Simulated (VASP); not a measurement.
A run of VASP 6.6.1 is set up as follows.

Contents of INCAR:

```
ALGO = Normal
EDIFF = 1E-6
ENCUT = 750
GGA_COMPAT = False
ISIF = 2
ISMEAR = -1
LASPH = True
LCHARG = False
LREAL = False
LWAVE = False
NBANDS = 10
NELM = 120
PREC = Accurate
SIGMA = 0.1
```

File KPOINTS:

```
k-points
0
Gamma
  9 9 9
```

Contents of POSCAR:

```
LiBe
1.0
    2.8111530000      0.0000000000      0.0000000000
    0.0000000000      2.8111530000      0.0000000000
    0.0000000000      0.0000000000      2.8111530000
Li Be
1 1
Direct
    0.0000000000      0.0000000000      0.0000000000
    0.5000000000      0.5000000000      0.5000000000
```

Potentials or basis: VASP PAW LDA potentials, release 64 (Li_sv, Be).

The run is started by

```sh
$ cat potpaw_LDA.64/Li_sv/POTCAR potpaw_LDA.64/Be/POTCAR > POTCAR
$ mpirun -np 1 vasp_std > vasp.out
```

Predict the band gap on the k mesh.

zero (an odd number of electrons rules out a gap without spin polarisation).

Estimate the pressure.

-2.7 GPa.

The LDA single point behind this (2 atoms in its input) took 7.9 s on one MPI rank of Intel Xeon (Emerald Rapids). The host was shared, so the time is rough.
